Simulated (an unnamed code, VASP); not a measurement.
## La in VASP and in the unnamed code

The input INCAR:

```
ALGO = Normal
EDIFF = 1E-8
ENCUT = 520
GGA = CA
ISIF = 2
ISMEAR = -1
LASPH = True
LCHARG = False
LEFG = True
LREAL = False
LWAVE = False
NBANDS = 18
NELM = 80
PREC = Accurate
SIGMA = 0.05
```

File KPOINTS:

```
k-points
0
Gamma
  11 11 6
```

File POSCAR:

```
La
1.0
    3.7624606208      0.0000000000      0.0000000000
   -1.8812303104      3.2583864783      0.0000000000
    0.0000000000      0.0000000000      6.0901662611
La
2
Direct
    0.3333333333      0.6666666667      0.2500000000
    0.6666666667      0.3333333333      0.7500000000
```

Input for the unnamed code:

```yaml
crystal:
  lattice:
    - [3.7624606208, 0.0, 0.0]
    - [-1.8812303104, 3.2583864783, 0.0]
    - [0.0, 0.0, 6.0901662611]
  atoms:
    - { symbol: La, position: [0.3333333333, 0.6666666667, 0.25] }
    - { symbol: La, position: [0.6666666667, 0.3333333333, 0.75] }
kpoints:
  mp_grid: { grid: [11, 11, 6] }
scf:
  occupations: { method: fermi_dirac, width: 0.05 }
hamiltonian:
  xc: lda
  pseudopotentials: { kind: paw }
output:
  forces: true
  stress: true
  eigenvalues: true
  efg: { contact_densities: true }
```

Change from the starting cell: volume scaled by 1.01, PAW files.

Alike in both runs: task electric field gradients; functional LDA; k mesh 11 × 11 × 6; occupations fermi-dirac, width 0.05 eV; no spin polarisation.

|  | VASP | unnamed code |
| --- | --- | --- |
| version | VASP 6.6.1 | unnamed code |
| potentials or method | VASP PAW LDA potentials, release 64 (La) | PAW with the unnamed code's default frozen-core files, scalar-relativistic |
| plane-wave cutoff (eV) | 520 | 420 |
| valence electrons in the cell | 22 | 22 |

The unnamed code gave:

- pressure (GPa): -3.2
- traceless stress, the component that is largest in VASP (GPa): -0.10
- size of Vzz on the site where it differs most (V/Å²): 8.8

What did VASP give for the same quantities?

Pressure (GPa): -3.3; traceless stress, the component that is largest in VASP (GPa): -0.11; size of Vzz on the site where it differs most (V/Å²): 10.1.

LDA's correlation is that of Perdew and Zunger in VASP and of Perdew and Wang (1992) in the unnamed code.

Neither program's run includes spin-orbit coupling.

Run times:

- unnamed code: 4.8 s of wall time on 1 thread of an Intel Xeon 6975P-C (Granite Rapids), started by `dft run input.yaml --threads 1 --pin off --max-ram 3072MiB --backend cpu --events-out ev --progress --plain --runs-dir out`.

Each time is that of a single run on a shared host, so it is rough. A run may also have computed things that aren't shown. The unnamed code was a development build.
